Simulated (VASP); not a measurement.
# WC (WC type) (P-6m2) in VASP: single point with PBE

Aim: the single point of WC (WC type) with PBE.

Everything below comes from runs of VASP 6.6.1. Logs are shortened: lines on timing, memory, paths and dates and some standing lists are left out, and cuts for length are marked.

## (1) The cell of the first run

It takes space group P-6m2 (No. 187, hexagonal). The conventional cell has a = 2.922 Å, b = 2.922 Å, c = 2.847 Å, α = 90.00°, β = 90.00°, γ = 120.00°. Within 3.0 Å of W (site symmetry -6m2) lie 6 C at 2.21 Å and 8 W at 2.85 to 2.92 Å. C (site symmetry -6m2) has 6 W at 2.21 Å and 8 C at 2.85 to 2.92 Å within 3.0 Å.

## (2) Single point, PBE

Contents of INCAR:

```
SYSTEM = WC
  PREC = Accurate
  ENCUT = 1300
  EDIFF = 1E-6
  ISMEAR = -1
  SIGMA = 0.08
  LREAL = .FALSE.
  LASPH = .TRUE.
  NELM = 120
  ALGO = Normal
  ISIF = 2
  LWAVE = .FALSE.
  LCHARG = .FALSE.
  GGA = PE
  NBANDS = 16
  GGA_COMPAT = .FALSE.
```

Contents of KPOINTS:

```
Automatic mesh
0
G
  15 15 14
  0 0 0
```

Contents of POSCAR:

```
WC
1.0
    2.9222255666      0.0000000000      0.0000000000
   -1.4611127833      2.5307215763      0.0000000000
    0.0000000000      0.0000000000      2.8465278448
W C
1 1
Direct
    0.0000000000      0.0000000000      0.0000000000
    0.3333333333      0.6666666667      0.5000000000
```

Potentials or basis: VASP PAW PBE potentials, release 64 (W_sv, C_h).

Launch:

```sh
> cat potpaw_PBE.64/W_sv/POTCAR potpaw_PBE.64/C_h/POTCAR > POTCAR
> mpirun -np 1 vasp_std > vasp.out
```

OUTCAR:

```text
SYSTEM = WC
   PREC = Accurate
   ENCUT = 1300
   EDIFF = 1E-6
   ISMEAR = -1
   LREAL = .FALSE.
   LASPH = .TRUE.
   NELM = 120
   ISIF = 2
   GGA = PE

 ion  position               nearest neighbor table
   1  0.000  0.000  0.000-   2 2.21   2 2.21   2 2.21   2 2.21   2 2.21   2 2.21
   2  0.333  0.667  0.500-   1 2.21   1 2.21   1 2.21   1 2.21   1 2.21   1 2.21

  LATTYP: Found a hexagonal cell.
 ALAT       =     2.9222255666
 C/A-ratio  =     0.9740958663

  Lattice vectors:

 A1 = (   2.9222255666,   0.0000000000,   0.0000000000)
 A2 = (  -1.4611127833,   2.5307215763,   0.0000000000)
 A3 = (   0.0000000000,   0.0000000000,   2.8465278448)

Analysis of symmetry for initial positions (statically):
=====================================================================
 Subroutine PRICEL returns:
 Original cell was already a primitive cell.

 Routine SETGRP: Setting up the symmetry group for a
 hexagonal supercell.

 Subroutine GETGRP returns: Found 12 space group operations
 (whereof 12 operations were pure point group operations)
 out of a pool of 24 trial point group operations.

The static configuration has the point symmetry D_3h.

Analysis of symmetry for dynamics (positions and initial velocities):
=====================================================================
 Subroutine PRICEL returns:
 Original cell was already a primitive cell.

 Routine SETGRP: Setting up the symmetry group for a
 hexagonal supercell.

 Subroutine GETGRP returns: Found 12 space group operations
 (whereof 12 operations were pure point group operations)
 out of a pool of 24 trial point group operations.

The dynamic configuration has the point symmetry D_3h.

 Subroutine INISYM returns: Found 12 space group operations
 (whereof 12 operations are pure point group operations),
 and found     1 'primitive' translations

----------------------------------------------------------------------------------------

                                     Primitive cell

  volume of cell :      21.0510

  direct lattice vectors                    reciprocal lattice vectors
     2.922225567  0.000000000  0.000000000     0.342204932  0.197572109  0.000000000
    -1.461112783  2.530721576  0.000000000     0.000000000  0.395144219  0.000000000
     0.000000000  0.000000000  2.846527845     0.000000000  0.000000000  0.351305188

  length of vectors
     2.922225567  2.922225567  2.846527845     0.395144219  0.395144219  0.351305188

  position of ions in fractional coordinates (direct lattice)
     0.000000000  0.000000000  0.000000000
     0.333333333  0.666666667  0.500000000

  ion indices of the primitive-cell ions
   primitive index   ion index
                 1           1
                 2           2

----------------------------------------------------------------------------------------

 KPOINTS: Automatic mesh

Automatic generation of k-mesh.
 Grid dimensions read from file:
 generate k-points for:   15   15   14

 Generating k-lattice:

  Cartesian coordinates                     Fractional coordinates (reciprocal lattice)
     0.022813662  0.013171474  0.000000000     0.066666667  0.000000000  0.000000000
     0.000000000  0.026342948  0.000000000     0.000000000  0.066666667  0.000000000
     0.000000000  0.000000000  0.025093228     0.000000000  0.000000000  0.071428571

  Length of vectors
     0.026342948  0.026342948  0.025093228

  Shift w.r.t. Gamma in fractional coordinates (k-lattice)
     0.000000000  0.000000000  0.000000000

 Subroutine IBZKPT returns following result:
 ===========================================

 Found    216 irreducible k-points:

 Following reciprocal coordinates:
            Coordinates               Weight
  0.000000  0.000000  0.000000      1.000000
  0.066667  0.000000  0.000000      6.000000
  0.133333 -0.000000  0.000000      6.000000
  0.200000 -0.000000  0.000000      6.000000
  0.266667 -0.000000  0.000000      6.000000
  0.333333 -0.000000  0.000000      6.000000
[... 16 lines left out ...]
  0.333333  0.200000  0.000000     12.000000
  0.400000  0.200000  0.000000      6.000000
 [... further k-points ...]
   k-points           NKPTS =    216   k-points in BZ     NKDIM =    216   number of bands    NBANDS=     16
   number of dos      NEDOS =    301   number of ions     NIONS =      2
   total plane-waves  NPLWV =  46656
   dimension x,y,z NGX =    36 NGY =   36 NGZ =   36
   dimension x,y,z NGXF=    72 NGYF=   72 NGZF=   72
   ions per type =               1   1
   NGX,Y,Z   is equivalent  to a cutoff of  20.48, 20.48, 21.03 a.u.
   NGXF,Y,Z  is equivalent  to a cutoff of  40.96, 40.96, 42.05 a.u.
 SYSTEM =  WC
   PREC   = accura    normal or accurate (medium, high low for compatibility)
   ISTART =      0    job   : 0-new  1-cont  2-samecut
   ICHARG =      2    charge: 1-file 2-atom 10-const
   ISPIN  =      1    spin polarized calculation?
   LNONCOLLINEAR =      F non collinear calculations
   LSORBIT =      F    spin-orbit coupling
   LASPH  =      T    aspherical Exc in radial PAW
   ENCUT  = 1300.0 eV  95.55 Ry    9.77 a.u.   8.59  8.59  8.37*2*pi/ulx,y,z
   NELM   =    120;   NELMIN=  2; NELMDL= -5     # of ELM steps
   EDIFF  = 0.1E-05   stopping-criterion for ELM
   LREAL  =      F    real-space projection
   EDIFFG = 0.1E-04   stopping-criterion for IOM
   NSW    =      0    number of steps for IOM
   IBRION =     -1    ionic relax: 0-MD 1-quasi-New 2-CG
   NFREE  =      0    steps in history (QN), initial steepest desc. (CG)
   ISIF   =      2    stress and relaxation
   ISYM   =      2    0-nonsym 1-usesym 2-fastsym
   POTIM  = 0.5000    time-step for ionic-motion
   TEBEG  =    0.0;   TEEND  =   0.0 temperature during run
   PSTRESS=    0.0 pullay stress
   NELECT =      18.0000    total number of electrons
   NUPDOWN=      -1.0000    fix difference up-down
   EMIN   =  10.00;   EMAX   =-10.00  energy-range for DOS
   EFERMI =   0.00;   METHOD = LEGACY
   ISMEAR =    -1;   SIGMA  =   0.08  broadening in eV -4-tet -1-fermi 0-gaus
   EFERMI_NEDOS =   21; number of points for ismear=-14 and -15
   IALGO  =     38    algorithm
   IMIX   =      4    mixing-type and parameters
     AMIX     =   0.40;   BMIX     =  1.00
     AMIX_MAG =   1.60;   BMIX_MAG =  1.00
  volume/ion in A,a.u.               =      10.53        71.03
  Fermi-wavevector in a.u.,A,eV,Ry     =   1.553845  2.936342 32.850392  2.414436
  Thomas-Fermi vector in A             =   2.658017
   LORBIT       =      0    0 simple, 1 ext, 2 COOP (PROOUT), +10 PAW based schemes
   GGA     = PE    functional components
   LHFCALC =     F    Hartree Fock is set to
   AEXX    =    0.0000 exact exchange contribution
   IVDW    =     0    specifies the selected vdW correction
   LEPSILON=     F    determine dielectric tensor
   LRPA    =     F    only Hartree local field effects (RPA)
 non-spin polarized calculation
  energy-cutoff  :     1300.00
  volume of cell :       21.05
 maximum number of plane-waves:      2284
 NGX is ok and might be reduce to    36

 number of electron      18.0000000 magnetization

 Free energy of the ion-electron system (eV)
  ---------------------------------------------------
  ext. energy  EPLUGINS =         0.00000000
  ---------------------------------------------------
  free energy    TOTEN  =       -22.45923832 eV

  energy without entropy =      -22.45309681  energy(sigma->0) =      -22.45616756

 E-fermi :  11.1899     XC(G=0): -13.7540

 val. band max:       11.1775059261   @ k =   0.0667   0.0667   0.3571
 cond. band min:      11.2082013226   @ k =   0.1333  -0.0000   0.4286
 fundamental gap:      0.0306953965
 Fermi energy:        11.1898719114

 k-point     1 :       0.0000    0.0000    0.0000
  band No.  band energies     occupation
      1     -62.8303      2.00000
      2     -26.8067      2.00000
      3     -26.7167      2.00000
      4     -26.7167      2.00000
      5      -3.1388      2.00000
      6       6.9741      2.00000
[... 8 lines left out ...]
     15      25.4185      0.00000
     16      27.7957      0.00000

 k-point     2 :       0.0667    0.0000    0.0000
  band No.  band energies     occupation
      1     -62.8280      2.00000
      2     -26.8022      2.00000
      3     -26.7517      2.00000
      4     -26.7247      2.00000
      5      -3.0241      2.00000
      6       7.0108      2.00000
[... 8 lines left out ...]
     15      25.1751      0.00000
     16      28.0382      0.00000

 k-point     3 :       0.1333   -0.0000    0.0000
  band No.  band energies     occupation
      1     -62.8214      2.00000
      2     -26.8497      2.00000
      3     -26.7895      2.00000
      4     -26.7470      2.00000
      5      -2.6925      2.00000
      6       6.8548      2.00000
[... 8 lines left out ...]
     15      24.8464      0.00000
     16      28.7253      0.00000

 k-point     4 :       0.2000   -0.0000    0.0000
  band No.  band energies     occupation
      1     -62.8117      2.00000
      2     -26.9915      2.00000
      3     -26.7798      2.00000
      4     -26.7708      2.00000
      5      -2.1808      2.00000
      6       6.2618      2.00000
[... 8 lines left out ...]
     15      24.8202      0.00000
     16      29.5256      0.00000

 k-point     5 :       0.2667   -0.0000    0.0000
  band No.  band energies     occupation
      1     -62.8005      2.00000
      2     -27.1509      2.00000
      3     -26.8171      2.00000
      4     -26.7492      2.00000
      5      -1.5471      2.00000
      6       5.5917      2.00000
[... 8 lines left out ...]
     15      25.3071      0.00000
     16      29.0473      0.00000

 k-point     6 :       0.3333   -0.0000    0.0000
  band No.  band energies     occupation
      1     -62.7899      2.00000
      2     -27.2999      2.00000
      3     -26.8526      2.00000
      4     -26.7285      2.00000
      5      -0.8725      2.00000
      6       4.9938      2.00000
[... 8 lines left out ...]
     15      25.9652      0.00000
     16      27.7214      0.00000

 k-point     7 :       0.4000    0.0000    0.0000
  band No.  band energies     occupation
      1     -62.7815      2.00000
      2     -27.4142      2.00000
      3     -26.8802      2.00000
      4     -26.7123      2.00000
      5      -0.2707      2.00000
      6       4.5325      2.00000
[... 8 lines left out ...]
     15      24.9997      0.00000
     16      28.1899      0.00000

 k-point     8 :       0.4667    0.0000    0.0000
  band No.  band energies     occupation
      1     -62.7769      2.00000
      2     -27.4760      2.00000
      3     -26.8952      2.00000
      4     -26.7034      2.00000
      5       0.1029      2.00000
      6       4.2687      2.00000
[... 8 lines left out ...]
     15      23.9985      0.00000
     16      28.9839      0.00000

 k-point     9 :       0.0667    0.0667    0.0000
  band No.  band energies     occupation
      1     -62.8236      2.00000
      2     -26.8170      2.00000
      3     -26.7936      2.00000
      4     -26.7410      2.00000
      5      -2.8008      2.00000
      6       6.9548      2.00000
[... 8 lines left out ...]
     15      24.9213      0.00000
     16      28.4553      0.00000
[... 172 lines left out ...]
 k-point    19 :       0.3333    0.1333    0.0000
  band No.  band energies     occupation
      1     -62.7789      2.00000
      2     -27.3876      2.00000
      3     -26.9552      2.00000
      4     -26.7073      2.00000
      5      -0.0340      2.00000
      6       4.5898      2.00000
[... 8 lines left out ...]
     15      25.6425      0.00000
     16      27.9527      0.00000

 k-point    20 :       0.4000    0.1333    0.0000
  band No.  band energies     occupation
      1     -62.7747      2.00000
      2     -27.4370      2.00000
      3     -26.9767      2.00000
      4     -26.6991      2.00000
      5       0.3311      2.00000
      6       4.3806      2.00000
[... 8 lines left out ...]
     15      24.7997      0.00000
     16      28.5952      0.00000

 k-point    21 :       0.2000    0.2000    0.0000
  band No.  band energies     occupation
      1     -62.7873      2.00000
      2     -27.2668      2.00000
      3     -26.9343      2.00000
      4     -26.7235      2.00000
      5      -0.6659      2.00000
      6       5.0538      2.00000
[... 8 lines left out ...]
     15      26.1844      0.00000
     16      27.8212      0.00000

 k-point    22 :       0.2667    0.2000    0.0000
  band No.  band energies     occupation
      1     -62.7794      2.00000
      2     -27.3368      2.00000
      3     -27.0007      2.00000
      4     -26.7082      2.00000
      5      -0.0566      2.00000
      6       4.7455      2.00000
[... 8 lines left out ...]
     15      26.4534      0.00000
     16      27.5909      0.00000

 k-point    23 :       0.3333    0.2000    0.0000
  band No.  band energies     occupation
      1     -62.7740      2.00000
      2     -27.3805      2.00000
      3     -27.0491      2.00000
      4     -26.6978      2.00000
      5       0.4168      2.00000
      6       4.5545      2.00000
[... 8 lines left out ...]
     15      25.8598      0.00000
     16      28.1171      0.00000

 k-point    24 :       0.4000    0.2000    0.0000
  band No.  band energies     occupation
      1     -62.7721      2.00000
      2     -27.3953      2.00000
      3     -27.0668      2.00000
      4     -26.6941      2.00000
      5       0.6002      2.00000
      6       4.4911      2.00000
[... 8 lines left out ...]
     15      25.4147      0.00000
     16      28.2677      0.00000

 [... further k-points ...]
[... 5 lines left out ...]
  --------------------------------------------------------------------------------------
  -------------------------------------------------------------------------------------
  Total        0.1154937      0.1154937      0.1476389      0.0000000      0.0000000      0.0000000
  in kB        8.7901299      8.7901299     11.2366764      0.0000000      0.0000000      0.0000000
  external PRESSURE =       9.6056454 kB  Pullay stress =       0.0000000 kB

 VOLUME and BASIS-vectors are now :
 -----------------------------------------------------------------------------
  energy-cutoff  :     1300.00
  volume of cell :       21.05
      direct lattice vectors                 reciprocal lattice vectors
     2.922225567  0.000000000  0.000000000     0.342204932  0.197572109  0.000000000
    -1.461112783  2.530721576  0.000000000     0.000000000  0.395144219  0.000000000
     0.000000000  0.000000000  2.846527845     0.000000000  0.000000000  0.351305188

 POSITION                                       TOTAL-FORCE (eV/Angst)
 -----------------------------------------------------------------------------------
      0.00000      0.00000      0.00000         0.000000     -0.000000      0.000000
     -0.00000      1.68715      1.42326        -0.000000      0.000000      0.000000
 -----------------------------------------------------------------------------------
    total drift:                                0.000000     -0.000000      0.000000

  FREE ENERGIE OF THE ION-ELECTRON SYSTEM (eV)
  ---------------------------------------------------
  free  energy   TOTEN  =       -22.4592383188 eV

  energy  without entropy=      -22.4530968074  energy(sigma->0) =      -22.45616756
```

Wall time 4 min (1 thread of Intel Xeon Platinum 8259CL at 2.50GHz (Skylake/Cascade Lake), shared host); peak memory 0.43 GiB.

Results:

```
Free energy            : -22.4592 eV
Pressure               : 1.0 GPa
Band gap on the k mesh : zero (bands 9 and 10 overlap by 1.20 eV)
```

Stress tensor (GPa, compression positive):
```
0.88 0.00 0.00
0.00 0.88 0.00
0.00 0.00 1.12
```

Caveat: spin-orbit coupling is left out, which moves the levels of the heavy elements.

The gap in the log of VASP goes by the Fermi energy; the results here count the filled bands.